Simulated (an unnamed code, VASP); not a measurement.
**Ti: VASP beside the unnamed code**

```
Ti
1.0
     4.57910    0.00000    0.00000
    -2.28955    3.96562    0.00000
     0.00000    0.00000    2.83176
Ti
3
Direct
  0.95065 0.00000 0.00000
  0.35801 0.66667 0.50000
  0.69134 0.33333 0.50000
```

Change from the starting cell: mode 4 frozen in at -0.000 Å and mode 5 at -0.226 Å (largest displacements).

Alike in both runs: task single point; functional PBE; k mesh 12 × 12 × 14; occupations gaussian, width 0.15 eV; no spin polarisation.

```csv
,VASP,unnamed code
version,VASP 6.6.1,unnamed code
potentials or method,"VASP PAW PBE potentials, release 64 (Ti_sv)","scalar-relativistic, plane waves, PAW"
plane-wave cutoff (eV),500,520
valence electrons in the cell,36,36
```

```csv
,VASP,unnamed code,unnamed code less VASP
gap on the k mesh at the Fermi level (eV),none,none,-
pressure (GPa),2.7,2.9,+0.25
"traceless stress, the component that is largest in VASP (GPa)",-1.96,-1.96,-0.002
rms of the force components (eV/Å),0.680,0.685,+0.0045
```

Atom by atom the forces differ by 0.005 eV/Å (rms over components). A gap of «none» marks a metal or a gap that the smearing closes. With one functional, cell and mesh, what is left measures potentials, basis and numerics.

Cost of the runs:

|  | VASP | unnamed code |
| --- | --- | --- |
| wall time | not given | 48 s |
| run on | 1 core | 2 threads |
| processor | Intel Xeon Platinum 8488C (Sapphire Rapids) | Arm Neoverse N1 |
| launch command | `mpirun -np 1 vasp_std > vasp.out` | `dft run input.yaml --threads 2 --pin off --max-ram 4096MiB --backend cpu --events-out ev --progress --plain --runs-dir out` |

Each time is that of a single run on a shared host, so it is rough. A time includes anything else that the run computed. The unnamed code was a development build. These times show the scale of the cost.
